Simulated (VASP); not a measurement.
Input of a VASP 6.6.1 run:

File INCAR:

```
PREC = Accurate ; ENCUT = 500
EDIFF = 1E-6 ; ISMEAR = 0
SIGMA = 0.1 ; LREAL = False
LASPH = True ; NELM = 120
ALGO = Normal ; ISIF = 2
LWAVE = False ; LCHARG = False
GGA = PS ; NBANDS = 16
GGA_COMPAT = False
```

Contents of KPOINTS:

```
Automatic mesh
0
Gamma
  4 4 12
```

Contents of POSCAR:

```
Cs
1.0
    8.9460088928      0.0000000000      0.0000000000
    0.0000000000      8.9460088928      0.0000000000
    0.0000000000      4.4730044464      2.8325869488
Cs
2
Direct
    0.5000000000      0.5000000000      0.0000000000
    0.0000000000      0.0000000000      0.0000000000
```

Potentials or basis: VASP PAW PBE potentials, release 64 (Cs_sv).

Launch:

```console
$ cat potpaw_PBE.64/Cs_sv/POTCAR > POTCAR
$ mpirun -np 1 vasp_std > vasp.out
```

Task: Estimate the pressure.

Result: -0.1 GPa.

Task: Predict the band gap on the k mesh.

Result: Zero (bands 9 and 10 overlap by 1.86 eV).

Caveat: the PAW data sets were made with another functional, which shifts forces and pressure a little; spin-orbit coupling is left out, which moves the levels of the heavy elements.

Cost: the PBEsol single point behind this (2 atoms in its input) took 4.1 min on one MPI rank of Intel Xeon (Emerald Rapids). The host was shared with other jobs, which can slow a run.
